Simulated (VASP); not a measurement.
A run of VASP 6.6.1 is set up as follows.

File INCAR:

```
PREC = Accurate
ENCUT = 520
EDIFF = 1E-6
ISMEAR = -1
SIGMA = 0.05
LREAL = F
LASPH = T
NELM = 150
ALGO = Normal
ISIF = 2
LWAVE = F
LCHARG = F
ISPIN = 2
MAGMOM = 2.226 -2.226
LORBIT = 11
LMAXMIX = 4
GGA = PE
NBANDS = 24
```

File KPOINTS:

```
regular mesh
0
Gamma
  19 19 19
```

POSCAR

```
Mn
1.0
    0.0000000000      2.3731139387      2.3731139387
    2.3731139387      0.0000000000      2.3731139387
    2.3731139387      2.3731139387      0.0000000000
Mn
2
Direct
    0.0000000000      0.0000000000      0.0000000000
    0.5000000000      0.5000000000      0.5000000000
```

Potentials or basis: VASP PAW PBE potentials, release 64 (Mn_pv).

Command:

```console
$ cat potpaw_PBE.64/Mn_pv/POTCAR > POTCAR
$ mpirun -np 1 vasp_std > vasp.out
```

(1) What does it give for the band gap on the k mesh?

(2) What does it give for the pressure?

Results:

(1) zero (filled and empty bands overlap).

(2) 0.3 GPa.

Caveat: the antiferromagnetic order is the one typed at the start, and another may lie lower.

Run time: the PBE single point behind this (2 atoms in its input) took 2.4 min of wall time on one MPI rank of Intel Xeon 6975P-C (Granite Rapids). The host was shared with other jobs.
